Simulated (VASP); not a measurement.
# La8Tl12Sn11Pb (a cell with a defect) in VASP: single point with PBEsol

Aim: the single point of La8Tl12Sn11Pb (a cell with a defect) with PBEsol.

Program: VASP 6.6.1. These are calculated values, not measurements. Logs are shortened: lines on timing, memory, paths and dates and some standing lists are left out, and cuts for length are marked.

### 1 The cell of the first run

The cell holds a defect, 32 atoms: a = 9.477 Å, b = 9.493 Å, c = 9.620 Å, α = 90.00°, β = 90.00°, γ = 90.00°.

### 2 Single point, PBEsol

The input, INCAR:

```
  PREC = Accurate
  ENCUT = 520
  EDIFF = 1E-6
  ISMEAR = 0
  SIGMA = 0.05
  LREAL = Auto
  LASPH = T
  NELM = 60
  ALGO = Normal
  ISIF = 2
  LWAVE = F
  LCHARG = F
  GGA = PS
  NBANDS = 228
  KPAR = 2
```

The input, KPOINTS:

```
Automatic mesh
0
Gamma
  2 2 2
  0.5 0.5 0.5
```

The input, POSCAR:

```
La8Tl12Sn11Pb
1.0
    9.4773172388      0.0000000000      0.0000000000
    0.0000000000      9.4931536167      0.0000000000
    0.0000000000      0.0000000000      9.6201415464
La Pb Sn Tl
8 1 11 12
Direct
   -0.0012227778      0.5023343313      0.2543392512
   -0.0011471431     -0.0016459033      0.2544155077
    0.5022608569      0.5023315130      0.2544055722
    0.5022848576     -0.0016931380      0.2544166095
    0.0000435072      0.0003108890      0.7453211570
   -0.0000299496      0.5004007526      0.7452714973
    0.5011537385      0.0002447826      0.7453277396
    0.5011475886      0.5004469227      0.7452625160
    0.2505629624      0.2502948254      0.2448453002
    0.2505985388      0.7503382603      0.2543251662
    0.7505468951      0.2502952543      0.2548633601
    0.7505173575      0.7503882278      0.2402630125
    0.2505382798      0.2503793899      0.7566723413
    0.2505848885      0.7503820489      0.7469195053
    0.7505931056      0.2503072346      0.7461816547
    0.7505443923      0.7503890346      0.7606360987
    0.5276618282      0.2503892788      0.5001609962
    0.4731963941      0.7503300793      0.5004133607
   -0.0264088870      0.2503526702      0.5001295766
    0.0281204702      0.7504653751      0.5003146754
    0.5208422961      0.2503448692     -0.0003229737
    0.4812370157      0.7503323165     -0.0003608492
   -0.0196965591      0.2503613062     -0.0002758460
    0.0198939631      0.7503415822     -0.0003390409
    0.2505048140      0.4824170353      0.5010117849
    0.2505798753      0.0184757165      0.5010748751
    0.7505400855      0.5229990028      0.5001265373
    0.7506238066     -0.0223031950      0.5002233501
    0.2505955589      0.0071778327     -0.0010549447
    0.2505448915      0.4936081997     -0.0010188396
    0.7505882249     -0.0070242646     -0.0000706686
    0.7505762402      0.5077475915     -0.0001657418
```

Potentials or basis: VASP PAW PBE potentials, release 64 (La, Pb_d, Sn_d, Tl_d).

Started as:

```sh
$ cat potpaw_PBE.64/La/POTCAR potpaw_PBE.64/Pb_d/POTCAR potpaw_PBE.64/Sn_d/POTCAR potpaw_PBE.64/Tl_d/POTCAR > POTCAR
$ mpirun -np 4 vasp_std > vasp.out
```

OUTCAR:

```text
PREC = Accurate
   ENCUT = 520
   EDIFF = 1E-6
   ISMEAR = 0
   LREAL = Auto
   LASPH = T
   NELM = 60
   ISIF = 2
   GGA = PS

 ion  position               nearest neighbor table
   1  0.999  0.502  0.254-  12 3.33  27 3.34  20 3.35  10 3.35  11 3.36  25 3.37  19 3.37   9 3.38
                            32 3.40  24 3.40  30 3.43  23 3.43
   2  0.999  0.998  0.254-  12 3.33  28 3.34  20 3.35  10 3.35  11 3.36  26 3.37  19 3.37   9 3.38
                            31 3.40  24 3.40  29 3.43  23 3.43
   3  0.502  0.502  0.254-  12 3.33  27 3.34  18 3.35  10 3.35  11 3.36  25 3.37  17 3.37   9 3.38
                            32 3.40  22 3.40  30 3.43  21 3.43
   4  0.502  0.998  0.254-  12 3.33  28 3.34  18 3.35  10 3.35  11 3.36  26 3.37  17 3.37   9 3.38
                            31 3.40  22 3.40  29 3.43  21 3.43
   5  0.000  0.000  0.745-  26 3.34  28 3.35  15 3.35  16 3.35  20 3.35  19 3.36  14 3.36  13 3.36
                            31 3.40  29 3.41  24 3.41  23 3.41
   6  1.000  0.500  0.745-  25 3.34  27 3.35  15 3.35  16 3.35  19 3.36  20 3.36  14 3.36  13 3.36
                            32 3.40  30 3.41  24 3.41  23 3.41
   7  0.501  0.000  0.745-  26 3.35  28 3.35  15 3.35  16 3.35  18 3.35  17 3.36  14 3.36  13 3.36
                            31 3.40  29 3.41  22 3.41  21 3.41
   8  0.501  0.500  0.745-  25 3.35  27 3.35  15 3.35  16 3.35  18 3.35  17 3.36  14 3.36  13 3.36
                            32 3.40  30 3.41  22 3.41  21 3.41
   9  0.251  0.250  0.245-  26 3.30  29 3.30  25 3.31  30 3.31   2 3.38   4 3.38   3 3.38   1 3.38
[... 33 lines left out ...]
  26  0.251  0.018  0.501-  13 3.30  20 3.30   9 3.30  18 3.31   5 3.34   7 3.35   4 3.37   2 3.37
                            19 3.43  17 3.43  14 3.47  10 3.48
  27  0.751  0.523  0.500-  12 3.30  16 3.31  17 3.34   3 3.34   1 3.34  19 3.34   8 3.35   6 3.35
                            18 3.40  20 3.40  11 3.50  15 3.51
  28  0.751  0.978  0.500-  12 3.30  16 3.31   2 3.34  19 3.34  17 3.34   4 3.34   5 3.35   7 3.35
                            20 3.40  18 3.40  11 3.50  15 3.51
  29  0.251  0.007  0.999-  22 3.27  24 3.27  13 3.28   9 3.30   5 3.41   7 3.41   4 3.43   2 3.43
                            14 3.44  21 3.45  23 3.45  10 3.46
  30  0.251  0.494  0.999-  24 3.27  22 3.27  13 3.28   9 3.31   6 3.41   8 3.41   1 3.43   3 3.43
                            14 3.44  23 3.45  21 3.45  10 3.46
  31  0.751  0.993  1.000-  16 3.26  12 3.26  23 3.27  21 3.27   2 3.40   4 3.40   7 3.40   5 3.40
                            24 3.44  22 3.44  15 3.45  11 3.46
  32  0.751  0.508  1.000-  16 3.26  12 3.26  23 3.27  21 3.27   1 3.40   3 3.40   6 3.40   8 3.40
                            24 3.44  22 3.44  15 3.45  11 3.46

  LATTYP: Found a simple orthorhombic cell.
 ALAT       =     9.4773172388
 B/A-ratio  =     1.0016709769
 C/A-ratio  =     1.0150701200

  Lattice vectors:

 A1 = (   9.4773172388,   0.0000000000,   0.0000000000)
 A2 = (   0.0000000000,   9.4931536167,   0.0000000000)
 A3 = (   0.0000000000,   0.0000000000,   9.6201415464)

Analysis of symmetry for initial positions (statically):
[... 180 lines left out ...]
   EFERMI_NEDOS =   21; number of points for ismear=-14 and -15
   IALGO  =     38    algorithm
   IMIX   =      4    mixing-type and parameters
     AMIX     =   0.40;   BMIX     =  1.00
     AMIX_MAG =   1.60;   BMIX_MAG =  1.00
  volume/ion in A,a.u.               =      27.05       182.53
  Fermi-wavevector in a.u.,A,eV,Ry     =   1.278247  2.415537 22.230768  1.633915
  Thomas-Fermi vector in A             =   2.410801
   LORBIT       =      0    0 simple, 1 ext, 2 COOP (PROOUT), +10 PAW based schemes
   GGA     = PS    functional components
   LHFCALC =     F    Hartree Fock is set to
   AEXX    =    0.0000 exact exchange contribution
   IVDW    =     0    specifies the selected vdW correction
   LEPSILON=     F    determine dielectric tensor
   LRPA    =     F    only Hartree local field effects (RPA)
 non-spin polarized calculation
 Gauss-broadening in eV      SIGMA  =   0.05
  energy-cutoff  :      520.00
  volume of cell :      865.52
 maximum number of plane-waves:     23314
 NGX is ok and might be reduce to    70

 number of electron     412.0000064 magnetization

 Free energy of the ion-electron system (eV)
  ---------------------------------------------------
  ext. energy  EPLUGINS =         0.00000000
  ---------------------------------------------------
  free energy    TOTEN  =      -141.72685354 eV

  energy without entropy =     -141.72684284  energy(sigma->0) =     -141.72684819

 E-fermi :   8.3597     XC(G=0): -10.7306

 val. band max:        8.2133066203   @ k =  -0.2500  -0.2500   0.2500
 cond. band min:       8.5061570070   @ k =   0.2500  -0.2500  -0.2500
 fundamental gap:      0.2928503867
 Fermi energy:         8.3597445942

 k-point     1 :       0.2500    0.2500    0.2500
  band No.  band energies     occupation
      1     -24.2565      2.00000
      2     -24.2532      2.00000
      3     -24.2531      2.00000
      4     -24.2505      2.00000
      5     -24.2411      2.00000
      6     -24.2381      2.00000
[... 873 lines left out ...]
    217       9.6243      0.00000
    218       9.6382      0.00000
 [bands above 218 left out]

------------------------ aborting loop because EDIFF is reached ----------------------------------------

  FORCE on cell =-STRESS in cart. coord.  units (eV):
  Direction    XX          YY          ZZ          XY          YZ          ZX
  --------------------------------------------------------------------------------------
  -------------------------------------------------------------------------------------
  Total        2.9260047      4.3436625      0.5842973      0.0193285      0.0076089      0.0190991
  in kB        5.4163686      8.0406149      1.0816011      0.0357793      0.0140849      0.0353547
  external PRESSURE =       4.8461949 kB  Pullay stress =       0.0000000 kB

 VOLUME and BASIS-vectors are now :
 -----------------------------------------------------------------------------
  energy-cutoff  :      520.00
  volume of cell :      865.52
      direct lattice vectors                 reciprocal lattice vectors
     9.477317239  0.000000000  0.000000000     0.105515092  0.000000000  0.000000000
     0.000000000  9.493153617  0.000000000     0.000000000  0.105339073  0.000000000
     0.000000000  0.000000000  9.620141546     0.000000000  0.000000000  0.103948574

 POSITION                                       TOTAL-FORCE (eV/Angst)
 -----------------------------------------------------------------------------------
      9.46573      4.76874      2.44678         0.009049     -0.001540     -0.002823
      9.46645      9.47753      2.44751         0.007748      0.002480     -0.006943
      4.76009      4.76871      2.44742        -0.006062     -0.003073     -0.006653
      4.76031      9.47708      2.44752        -0.006524      0.005229     -0.004595
      0.00041      0.00295      7.17010         0.002629     -0.001521      0.007590
      9.47703      4.75038      7.16962         0.004326      0.004021      0.007027
[... 24 lines left out ...]
      7.11356      9.42647      9.61946        -0.000099     -0.002029     -0.005070
      7.11345      4.82013      9.61855        -0.001618      0.002628     -0.001848
 -----------------------------------------------------------------------------------
    total drift:                               -0.002630     -0.010481     -0.017059

  FREE ENERGIE OF THE ION-ELECTRON SYSTEM (eV)
  ---------------------------------------------------
  free  energy   TOTEN  =      -141.7268535401 eV

  energy  without entropy=     -141.7268428432  energy(sigma->0) =     -141.72684819
```

OSZICAR:

```text
N       E                     dE             d eps       ncg     rms          rms(c)
DAV:   1     0.648156723671E+04    0.64816E+04   -0.16403E+05  1864   0.271E+03
DAV:   2     0.204837989567E+04   -0.44332E+04   -0.41912E+04  1824   0.799E+02
DAV:   3     0.431567292585E+03   -0.16168E+04   -0.15296E+04  2024   0.364E+02
[... 14 lines left out ...]
DAV:  18    -0.141726846437E+03   -0.10998E-04   -0.97796E-05  1880   0.214E-02    0.243E-03
DAV:  19    -0.141726851250E+03   -0.48125E-05   -0.42223E-05  1768   0.142E-02    0.175E-03
DAV:  20    -0.141726852106E+03   -0.85655E-06   -0.13153E-05  1216   0.995E-03    0.177E-03
DAV:  21    -0.141726853422E+03   -0.13156E-05   -0.71388E-06  1208   0.710E-03    0.116E-03
DAV:  22    -0.141726853540E+03   -0.11818E-06   -0.22818E-06  1152   0.627E-03
   1 F= -.14172685E+03 E0= -.14172685E+03  d E =-.106970E-04
```

stdout:

```text
POSCAR found type information on POSCAR LaPbSnTl
 POSCAR found :  4 types and      32 ions
 scaLAPACK will be used
 -----------------------------------------------------------------------------
|                                                                             |
|                                                                             |
|     You enforced a specific xc type in the INCAR file but a different       |
|     I HOPE YOU KNOW WHAT YOU ARE DOING!                                     |
|                                                                             |
 -----------------------------------------------------------------------------

 LDA part: xc-table for (Slater+PW92), standard interpolation
 POSCAR, INCAR and KPOINTS ok, starting setup
 FFT: planning ... GRIDC
 FFT: planning ... GRID_SOFT
 FFT: planning ... GRID
 WAVECAR not read
 entering main loop
```

It took 14 min on 4 MPI ranks of Intel Xeon Platinum 8259CL at 2.50GHz (Skylake/Cascade Lake), shared host; peak memory 0.68 GiB.

Results:

```yaml
Free_energy: -141.7269 eV
Pressure: 0.5 GPa
Largest_force: 0.032 eV/Å
```

Forces in eV/Å, atoms in the order of the input:
```
La   0.009 -0.002 -0.003
La   0.008  0.002 -0.007
La  -0.006 -0.003 -0.007
La  -0.007  0.005 -0.005
La   0.003 -0.002  0.008
La   0.004  0.004  0.007
La  -0.005  0.003  0.006
La  -0.005 -0.002  0.009
Pb  -0.002  0.001 -0.012
Sn  -0.002 -0.005  0.001
Sn   0.000  0.000 -0.005
Sn  -0.002 -0.007  0.031
Sn  -0.003  0.001  0.006
Sn   0.000  0.003  0.004
Sn  -0.005  0.000  0.002
Sn   0.004  0.000 -0.027
Sn  -0.012 -0.004 -0.003
Sn   0.023  0.006 -0.002
Sn   0.010 -0.001 -0.009
Sn  -0.017 -0.002  0.006
Tl   0.011  0.000  0.001
Tl  -0.019  0.001  0.000
Tl  -0.011  0.001 -0.001
Tl   0.022  0.002 -0.001
Tl   0.001 -0.005 -0.004
Tl   0.002  0.002 -0.004
Tl   0.003 -0.006  0.005
Tl  -0.002  0.007  0.003
Tl  -0.001 -0.001  0.005
Tl   0.001  0.000  0.003
Tl   0.000 -0.002 -0.005
Tl  -0.002  0.003 -0.002
```

Stress tensor (GPa, compression positive):
```
0.54 0.00 0.00
0.00 0.80 0.00
0.00 0.00 0.11
```

Levels at points of the mesh, in eV from the Fermi level:
| k point | band 204 | band 205 | band 206 | band 207 | band 208 | band 209 |
| --- | --- | --- | --- | --- | --- | --- |
| (0.25, 0.25, 0.25) | -0.25 | -0.18 | -0.15 | 0.15 | 0.19 | 0.25 |

Caveat: the PAW data sets were made with another functional, which shifts forces and pressure a little; spin-orbit coupling is left out, which moves the levels of the heavy elements.
